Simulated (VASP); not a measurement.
Set up this calculation in VASP 6.6.1, as the native input.

* Task: single point
* Functional: LDA
* Potentials or basis: VASP PAW LDA potentials, release 64 (B, N)
* Cutoff: 600 eV
* k mesh: 12 × 12 × 6
* Occupations: gaussian, width 0.05 eV
* Spin: no spin polarisation
* Dipole correction: no
* Further INCAR settings: ALGO = Normal; EDIFF = 1e-06; NBANDS = 16

The structure of BN lies in POSCAR:

```
BN
1.0
    2.4084870044      0.0000000000      0.0000000000
   -1.2042435022      2.0858109305      0.0000000000
    0.0000000000      0.0000000000      4.5828690719
B N
2 2
Direct
    0.6666666667      0.3333333333      1.0266534510
    0.3333333333      0.6666666667      0.5266534510
    0.6666666667      0.3333333333      0.6252912690
    0.3333333333      0.6666666667      0.1252912690
```

This cell differs from its parent crystal: atoms shifted along a free coordinate, c/a of the conventional cell at fixed volume 1.9028.

The input as run:

INCAR

```
PREC     = Accurate       # precision mode
ENCUT    = 600            # plane-wave cutoff, eV
EDIFF    = 1E-6           # SCF threshold, eV
ISMEAR   = 0              # smearing method
SIGMA    = 0.05           # smearing width, eV
LREAL    = False          # projectors in reciprocal space
LASPH    = True           # aspherical terms in the spheres
NELM     = 120            # most SCF steps
ALGO     = Normal         # electronic algorithm
ISIF     = 2              # what is computed and relaxed
LWAVE    = False          # write WAVECAR
LCHARG   = True           # write CHGCAR
GGA      = CA             # functional
LELF     = True           # ELF
LVHAR    = True         
NBANDS   = 16             # bands
GGA_COMPAT= False
```

KPOINTS

```
regular mesh
0
Gamma
  12 12 6
```

Potentials or basis: VASP PAW LDA potentials, release 64 (B, N).

The run is started by

```console
$ cat potpaw_LDA.64/B/POTCAR potpaw_LDA.64/N/POTCAR > POTCAR
$ mpirun -np 1 vasp_std > vasp.out
```

It gave:

* Pressure: 25.3 GPa
* Largest force: 0.725 eV/Å
* Band gap on the k mesh: 4.67 eV (least direct gap 4.79 eV)

Caveat: the stress differs along the axes, from -44 to 60 GPa.

Run time: 29 s on 1 thread of Intel Xeon 8481C, with other jobs on the host, peak memory 0.14 GiB.
